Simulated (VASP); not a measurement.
# LuH2 (Fm-3m) in VASP: notebook

LuH2 is run at these levels: r2SCAN+rVV10; tasks: single point, relaxation of cell and atoms.

All numbers are computed with VASP 6.6.1; they aren't measurements. Logs are shortened: lines on timing, memory, paths and dates and some standing lists are left out, and cuts for length are marked.

### Step 1. The cell of the first run

The structure is cubic, space group Fm-3m (No. 225). Conventional cell: a = 4.976 Å, b = 4.976 Å, c = 4.976 Å, α = 90.00°, β = 90.00°, γ = 90.00°. Lu (site symmetry m-3m) has 8 H at 2.15 Å within 2.9 Å. H (site symmetry -43m) has 4 Lu at 2.15 Å and 6 H at 2.49 Å within 2.9 Å.

### Step 2. Single point, r2SCAN+rVV10

POSCAR reads:

```
LuH2
1.0
    0.0000000000      2.4881404774      2.4881404774
    2.4881404774      0.0000000000      2.4881404774
    2.4881404774      2.4881404774      0.0000000000
Lu H
1 2
Direct
    0.0000000000      0.0000000000      0.0000000000
    0.2500000000      0.2500000000      0.2500000000
    0.7500000000      0.7500000000      0.7500000000
```

INCAR.step1 reads:

```
ALGO = Normal ; EDIFF = 1E-4
ENCUT = 520 ; GGA = PE
ISMEAR = 0 ; LASPH = True
LCHARG = False ; LREAL = False
LWAVE = True ; NBANDS = 20
NELM = 100 ; PREC = Accurate
SIGMA = 0.1
```

INCAR.step2 reads:

```
ALGO = Normal ; BPARAM = 11.95
CPARAM = 0.0093 ; EDIFF = 1E-7
ENCUT = 520 ; ISIF = 2
ISMEAR = 0 ; ISTART = 1
IVDW_NL = 2 ; LASPH = True
LCHARG = False ; LMIXTAU = True
LREAL = False ; LUSE_VDW = True
LWAVE = False ; METAGGA = R2SCAN
NBANDS = 20 ; NELM = 100
PREC = Accurate ; SIGMA = 0.1
```

KPOINTS reads:

```
k-points
0
Gamma
  14 14 14
```

Potentials or basis: VASP PAW PBE potentials, release 64 (Lu, H).

The run is started by

```sh
$ cat potpaw_PBE.64/Lu/POTCAR potpaw_PBE.64/H/POTCAR > POTCAR
$ cp INCAR.step1 INCAR
$ mpirun -np 1 vasp_std > vasp.out
$ cp INCAR.step2 INCAR
$ mpirun -np 1 vasp_std > vasp.out
```

OUTCAR:

```text
BPARAM = 11.95
   EDIFF = 1E-7
   ENCUT = 520
   ISIF = 2
   ISMEAR = 0
   ISTART = 1
   IVDW_NL = 2
   LASPH = True
   LREAL = False
   METAGGA = R2SCAN
   NELM = 100
   PREC = Accurate

 ion  position               nearest neighbor table
   1  0.000  0.000  0.000-   3 2.15   3 2.15   3 2.15   2 2.15   3 2.15   2 2.15   2 2.15   2 2.15

   2  0.250  0.250  0.250-   1 2.15   1 2.15   1 2.15   1 2.15
   3  0.750  0.750  0.750-   1 2.15   1 2.15   1 2.15   1 2.15

  LATTYP: Found a face centered cubic cell.
 ALAT       =     4.9762809548

  Lattice vectors:

 A1 = (   0.0000000000,   2.4881404774,   2.4881404774)
 A2 = (   2.4881404774,   0.0000000000,   2.4881404774)
 A3 = (   2.4881404774,   2.4881404774,   0.0000000000)

Analysis of symmetry for initial positions (statically):
=====================================================================
 Subroutine PRICEL returns:
 Original cell was already a primitive cell.

 Routine SETGRP: Setting up the symmetry group for a
 face centered cubic supercell.

 Subroutine GETGRP returns: Found 48 space group operations
 (whereof 48 operations were pure point group operations)
 out of a pool of 48 trial point group operations.

The static configuration has the point symmetry O_h .

Analysis of symmetry for dynamics (positions and initial velocities):
=====================================================================
 Subroutine PRICEL returns:
 Original cell was already a primitive cell.

 Routine SETGRP: Setting up the symmetry group for a
 face centered cubic supercell.

 Subroutine GETGRP returns: Found 48 space group operations
 (whereof 48 operations were pure point group operations)
 out of a pool of 48 trial point group operations.

The dynamic configuration has the point symmetry O_h .

 Subroutine INISYM returns: Found 48 space group operations
 (whereof 48 operations are pure point group operations),
 and found     1 'primitive' translations

----------------------------------------------------------------------------------------

                                     Primitive cell

  volume of cell :      30.8074

  direct lattice vectors                    reciprocal lattice vectors
     0.000000000  2.488140477  2.488140477    -0.200953284  0.200953284  0.200953284
     2.488140477  0.000000000  2.488140477     0.200953284 -0.200953284  0.200953284
     2.488140477  2.488140477  0.000000000     0.200953284  0.200953284 -0.200953284
[... 85 lines left out ...]
   NELM   =    100;   NELMIN=  2; NELMDL=  0     # of ELM steps
   EDIFF  = 0.1E-06   stopping-criterion for ELM
   LREAL  =      F    real-space projection
   EDIFFG = 0.1E-05   stopping-criterion for IOM
   NSW    =      0    number of steps for IOM
   IBRION =     -1    ionic relax: 0-MD 1-quasi-New 2-CG
   NFREE  =      0    steps in history (QN), initial steepest desc. (CG)
   ISIF   =      2    stress and relaxation
   ISYM   =      2    0-nonsym 1-usesym 2-fastsym
   POTIM  = 0.5000    time-step for ionic-motion
   TEBEG  =    0.0;   TEEND  =   0.0 temperature during run
   PSTRESS=    0.0 pullay stress
   NELECT =      27.0000    total number of electrons
   NUPDOWN=      -1.0000    fix difference up-down
   EMIN   =  10.00;   EMAX   =-10.00  energy-range for DOS
   EFERMI =   0.00;   METHOD = LEGACY
   ISMEAR =     0;   SIGMA  =   0.10  broadening in eV -4-tet -1-fermi 0-gaus
   EFERMI_NEDOS =   21; number of points for ismear=-14 and -15
   IALGO  =     38    algorithm
   IMIX   =      4    mixing-type and parameters
     AMIX     =   0.40;   BMIX     =  1.00
     AMIX_MAG =   1.60;   BMIX_MAG =  1.00
  volume/ion in A,a.u.               =      10.27        69.30
  Fermi-wavevector in a.u.,A,eV,Ry     =   1.566671  2.960579 33.394937  2.454459
  Thomas-Fermi vector in A             =   2.668965
   LORBIT       =      0    0 simple, 1 ext, 2 COOP (PROOUT), +10 PAW based schemes
   METAGGA = R2SCAN    functional components
   LHFCALC =     F    Hartree Fock is set to
   AEXX    =    0.0000 exact exchange contribution
   IVDW_NL    =     2    kernel type
   BPARAM     =11.9500
   IVDW    =     0    specifies the selected vdW correction
   LEPSILON=     F    determine dielectric tensor
   LRPA    =     F    only Hartree local field effects (RPA)
 non-spin polarized calculation
 Gauss-broadening in eV      SIGMA  =   0.10
  energy-cutoff  :      520.00
  volume of cell :       30.81
 maximum number of plane-waves:       869
 NGX is ok and might be reduce to    28

 number of electron      26.9999998 magnetization

 Free energy of the ion-electron system (eV)
  ---------------------------------------------------
  ext. energy  EPLUGINS =         0.00000000
  ---------------------------------------------------
  free energy    TOTEN  =       -46.48105887 eV

  energy without entropy =      -46.47783395  energy(sigma->0) =      -46.47944641

 E-fermi :   2.8541     XC(G=0): -12.0758

 val. band max:        2.7934908207   @ k =  -0.3571   0.2143   0.0000
 cond. band min:       2.8819974561   @ k =   0.4286   0.2143   0.0000
 fundamental gap:      0.0885066354
 Fermi energy:         2.8540622252

 k-point     1 :       0.0000    0.0000    0.0000
  band No.  band energies     occupation
      1     -55.0209      2.00000
      2     -24.8665      2.00000
      3     -24.8665      2.00000
      4     -24.8665      2.00000
      5      -7.1054      2.00000
      6      -2.6709      2.00000
[... 541 lines left out ...]
     19      11.9534      0.00000
     20      14.2678      0.00000

 [... further k-points ...]

------------------------ aborting loop because EDIFF is reached ----------------------------------------

  FORCE on cell =-STRESS in cart. coord.  units (eV):
  Direction    XX          YY          ZZ          XY          YZ          ZX
  --------------------------------------------------------------------------------------
  -------------------------------------------------------------------------------------
  Total        0.1450213      0.1450213      0.1450213     -0.0000000     -0.0000000     -0.0000000
  in kB        7.5420182      7.5420182      7.5420182     -0.0000000     -0.0000000     -0.0000000
  external PRESSURE =       7.5420182 kB  Pullay stress =       0.0000000 kB

 VOLUME and BASIS-vectors are now :
 -----------------------------------------------------------------------------
  energy-cutoff  :      520.00
  volume of cell :       30.81
      direct lattice vectors                 reciprocal lattice vectors
     0.000000000  2.488140477  2.488140477    -0.200953284  0.200953284  0.200953284
     2.488140477  0.000000000  2.488140477     0.200953284 -0.200953284  0.200953284
     2.488140477  2.488140477  0.000000000     0.200953284  0.200953284 -0.200953284

 POSITION                                       TOTAL-FORCE (eV/Angst)
 -----------------------------------------------------------------------------------
      0.00000      0.00000      0.00000         0.000000      0.000000     -0.000000
      1.24407      1.24407      1.24407         0.000000      0.000000      0.000000
      3.73221      3.73221      3.73221        -0.000000     -0.000000     -0.000000
 -----------------------------------------------------------------------------------
    total drift:                               -0.000000     -0.000000      0.000000

  FREE ENERGIE OF THE ION-ELECTRON SYSTEM (eV)
  ---------------------------------------------------
  free  energy   TOTEN  =       -46.4810588685 eV

  energy  without entropy=      -46.4778339482  energy(sigma->0) =      -46.47944641
```

OSZICAR.step1:

```text
N       E                     dE             d eps       ncg     rms          rms(c)
DAV:   1     0.968214829534E+02    0.96821E+02   -0.10872E+04  5372   0.444E+03
DAV:   2    -0.595256986244E+01   -0.10277E+03   -0.99486E+02  4468   0.414E+02
DAV:   3    -0.138039899506E+02   -0.78514E+01   -0.77813E+01  4652   0.799E+01
DAV:   4    -0.140679616268E+02   -0.26397E+00   -0.26274E+00  5808   0.125E+01
DAV:   5    -0.140732526476E+02   -0.52910E-02   -0.52897E-02  4876   0.175E+00    0.724E+00
DAV:   6    -0.134262688312E+02    0.64698E+00   -0.80253E-01  6688   0.220E+01    0.364E+00
DAV:   7    -0.132429779982E+02    0.18329E+00   -0.34480E-01  6568   0.791E+00    0.639E-01
DAV:   8    -0.132445728230E+02   -0.15948E-02   -0.57598E-02  5208   0.169E+00    0.245E-01
DAV:   9    -0.132453370019E+02   -0.76418E-03   -0.18254E-03  6724   0.745E-01    0.576E-02
DAV:  10    -0.132453828298E+02   -0.45828E-04   -0.14261E-04  4400   0.253E-01
   1 F= -.13245383E+02 E0= -.13243669E+02  d E =-.342796E-02
```

It took 6.3 min on 1 thread of Intel Xeon Platinum 8259CL at 2.50GHz (Skylake/Cascade Lake), shared host; peak memory 0.32 GiB.

What came out:

| Item | Value |
| --- | --- |
| Free energy | -46.4811 eV |
| Pressure | 0.8 GPa |
| Band gap on the k mesh | zero (an odd number of electrons rules out a gap without spin polarisation) |

Levels at points of the mesh, in eV from the Fermi level:
| k point | band 11 | band 12 | band 13 | band 14 | band 15 | band 16 |
| --- | --- | --- | --- | --- | --- | --- |
| (0.00, 0.00, 0.00) | -5.07 | -5.07 | -0.87 | 1.60 | 1.60 | 1.60 |
| (0.50, 0.00, 0.00) | -5.09 | -5.07 | -4.28 | 1.68 | 1.68 | 4.98 |
| (0.50, 0.50, 0.00) | -5.10 | -5.10 | -4.32 | -2.45 | 6.42 | 6.50 |

Caveat: the PAW data sets were made with another functional, which shifts forces and pressure a little; spin-orbit coupling is left out, which moves the levels of the heavy elements; an odd number of electrons without spin polarisation forces a metal; a magnetic or distorted state may lie lower.

### Step 3. Relaxation of cell and atoms, r2SCAN+rVV10

This run uses another cell than the first one, of 10.62 Å³/atom.

POSCAR reads:

```
LuH2
1.0
    0.0000000000      2.5165000000      2.5165000000
    2.5165000000      0.0000000000      2.5165000000
    2.5165000000      2.5165000000      0.0000000000
Lu H
1 2
Direct
    0.0000000000      0.0000000000      0.0000000000
    0.2500000000      0.2500000000      0.2500000000
    0.7500000000      0.7500000000      0.7500000000
```

INCAR.step1 reads:

```
SYSTEM = LuH2
PREC = Accurate
ENCUT = 600
ISMEAR = 0
SIGMA = 0.1
LREAL = .FALSE.
LASPH = .TRUE.
NELM = 100
GGA = PE
ALGO = Normal
EDIFF = 1E-4
LWAVE = .TRUE.
LCHARG = .FALSE.
```

INCAR.step2 reads:

```
SYSTEM = LuH2
PREC = Accurate
ENCUT = 600
EDIFF = 1E-6
ISMEAR = 0
SIGMA = 0.1
LREAL = .FALSE.
LASPH = .TRUE.
NELM = 100
ALGO = Normal
ISIF = 3
LWAVE = .FALSE.
LCHARG = .FALSE.
METAGGA = R2SCAN
LMIXTAU = .TRUE.
LUSE_VDW = .TRUE.
IVDW_NL = 2
BPARAM = 11.95
CPARAM = 0.0093
IBRION = 2
NSW = 100
EDIFFG = -0.002
ISTART = 1
```

KPOINTS reads:

```
regular mesh
0
G
  14 14 14
  0 0 0
```

Potentials or basis: VASP PAW PBE potentials, release 64 (Lu, H).

The run is started by

```sh
$ cat potpaw_PBE.64/Lu/POTCAR potpaw_PBE.64/H/POTCAR > POTCAR
$ cp INCAR.step1 INCAR
$ mpirun -np 1 vasp_std > vasp.out
$ cp INCAR.step2 INCAR
$ mpirun -np 1 vasp_std > vasp.out
```

Wall time 51 min (1 thread of Intel Xeon Platinum 8259CL at 2.50GHz (Skylake/Cascade Lake), shared host); peak memory 0.34 GiB.

The run converged. Its results:

```yaml
Free_energy: -46.4841 eV
Relaxed_volume: 10.36 Å³/atom
Relaxed_cell: a = 3.529 Å, b = 3.529 Å, c = 3.529 Å, α = 60.00°, β = 60.00°, γ = 60.00°
Space_group_after_relaxing_to_0.1_Å: Fm-3m (No. 225)
Energy_gained_by_relaxing: 1.7 meV/atom
Ionic_steps: 11
Pressure_after_relaxing: 0.0 GPa
Band_gap_on_the_k_mesh: zero (an odd number of electrons rules out a gap without spin polarisation)
```

Step by step:
```tsv
step	energy change (eV)	largest force (eV/Å)	pressure (GPa)	volume (Å³)
1	0.0000	0.0000	-2.56	31.87
2	-0.0050	0.0000	-0.05	31.10
3	-0.0050	0.0000	0.09	31.05
4	-0.0050	0.0000	0.33	31.08
5	-0.0051	0.0000	-0.27	31.18
6	-0.0051	0.0000	-0.53	31.15
7	-0.0051	0.0000	-0.08	31.11
8	-0.0051	0.0000	-0.12	31.10
9	-0.0050	0.0000	-0.15	31.09
10	-0.0050	0.0000	-0.07	31.09
11	-0.0050	0.0000	-0.03	31.08
```

Final structure:
```
CELL_PARAMETERS angstrom
0.00000 2.49554 2.49554
2.49554 0.00000 2.49554
2.49554 2.49554 0.00000
ATOMIC_POSITIONS crystal
Lu 0.00000 0.00000 0.00000
H 0.25000 0.25000 0.25000
H 0.75000 0.75000 0.75000
```

Levels at points of the mesh, in eV from the Fermi level:
```tsv
k point	band 10	band 11	band 12	band 13	band 14	band 15	band 16	band 17
(0.00, 0.00, 0.00)	-5.10	-5.10	-5.10	-0.90	1.59	1.59	1.59	4.61
(0.50, 0.00, 0.00)	-5.12	-5.12	-5.10	-4.30	1.66	1.66	4.95	6.15
(0.50, 0.50, 0.00)	-5.14	-5.13	-5.13	-4.35	-2.44	6.36	6.43	6.43
```

Caveat: the PAW data sets were made with another functional, which shifts forces and pressure a little; spin-orbit coupling is left out, which moves the levels of the heavy elements; an odd number of electrons without spin polarisation forces a metal; a magnetic or distorted state may lie lower.

### Step 4. Single point, r2SCAN+rVV10

This run uses another cell than the first one, of 10.62 Å³/atom.

POSCAR is that of step 3.

INCAR.step1 reads:

```
ALGO = Normal
EDIFF = 1E-4
ENCUT = 520
GGA = PE
ISMEAR = 0
LASPH = True
LCHARG = False
LREAL = False
LWAVE = True
NBANDS = 20
NELM = 100
PREC = Accurate
SIGMA = 0.1
```

INCAR.step2 reads:

```
ALGO = Normal
BPARAM = 11.95
CPARAM = 0.0093
EDIFF = 1E-7
ENCUT = 520
ISIF = 2
ISMEAR = 0
ISTART = 1
IVDW_NL = 2
LASPH = True
LCHARG = False
LMIXTAU = True
LREAL = False
LUSE_VDW = True
LWAVE = False
METAGGA = R2SCAN
NBANDS = 20
NELM = 100
PREC = Accurate
SIGMA = 0.1
```

KPOINTS reads:

```
k-points
0
Gamma
  6 6 6
```

The run is started by

```sh
$ cat potpaw_PBE.64/Lu/POTCAR potpaw_PBE.64/H/POTCAR > POTCAR
$ cp INCAR.step1 INCAR
$ mpirun -np 1 vasp_std > vasp.out
$ cp INCAR.step2 INCAR
$ mpirun -np 1 vasp_std > vasp.out
```

Run time: 2.6 min. Hardware: 1 thread of Intel Xeon Platinum 8259CL at 2.50GHz (Skylake/Cascade Lake), shared host; peak memory 0.28 GiB.

The run converged. Its results:

```yaml
Free_energy: -46.4785 eV
Pressure: -2.6 GPa
Band_gap_on_the_k_mesh: zero (an odd number of electrons rules out a gap without spin polarisation)
```

Levels at points of the mesh, in eV from the Fermi level:
| k point | band 11 | band 12 | band 13 | band 14 | band 15 | band 16 |
| --- | --- | --- | --- | --- | --- | --- |
| (0.00, 0.00, 0.00) | -5.37 | -5.37 | -1.14 | 1.38 | 1.38 | 1.38 |
| (0.50, 0.00, 0.00) | -5.39 | -5.37 | -4.55 | 1.45 | 1.45 | 4.68 |
| (0.50, 0.50, 0.00) | -5.40 | -5.40 | -4.61 | -2.57 | 6.01 | 6.08 |

Caveat: the k points lie up to 0.36 Å⁻¹ apart, too coarse for converged energies and pressures of a metal; the PAW data sets were made with another functional, which shifts forces and pressure a little; spin-orbit coupling is left out, which moves the levels of the heavy elements; an odd number of electrons without spin polarisation forces a metal; a magnetic or distorted state may lie lower.

### Step 5. Overview

| task | cell | k mesh | cutoff (eV) | gap on the mesh (eV) | pressure (GPa) |
| --- | --- | --- | --- | --- | --- |
| single point | a = 3.519 Å, angles 60.0°, 3 atoms | 14 × 14 × 14 | 520 | none | 0.8 |
| relaxation of cell and atoms | relaxed from a = 3.559 Å, angles 60.0°, 3 atoms | 14 × 14 × 14 | 600 | none | 0.0 |
| single point | a = 3.559 Å, angles 60.0°, 3 atoms | 6 × 6 × 6 | 520 | none | -2.6 |

Alike in all rows: level r2SCAN+rVV10; potentials or basis VASP PAW PBE potentials, release 64 (Lu, H); no spin polarisation; smearing gaussian 0.1 eV.

Caveats: some runs use coarse meshes; the PAW data sets were made with another functional, which shifts forces and pressure a little; spin-orbit coupling is left out, which moves the levels of the heavy elements; an odd number of electrons without spin polarisation forces a metal; a magnetic or distorted state may lie lower.

Absolute energies hang on the potentials; compare differences alone.

The gap in the log of VASP goes by the Fermi energy; the results here count the filled bands.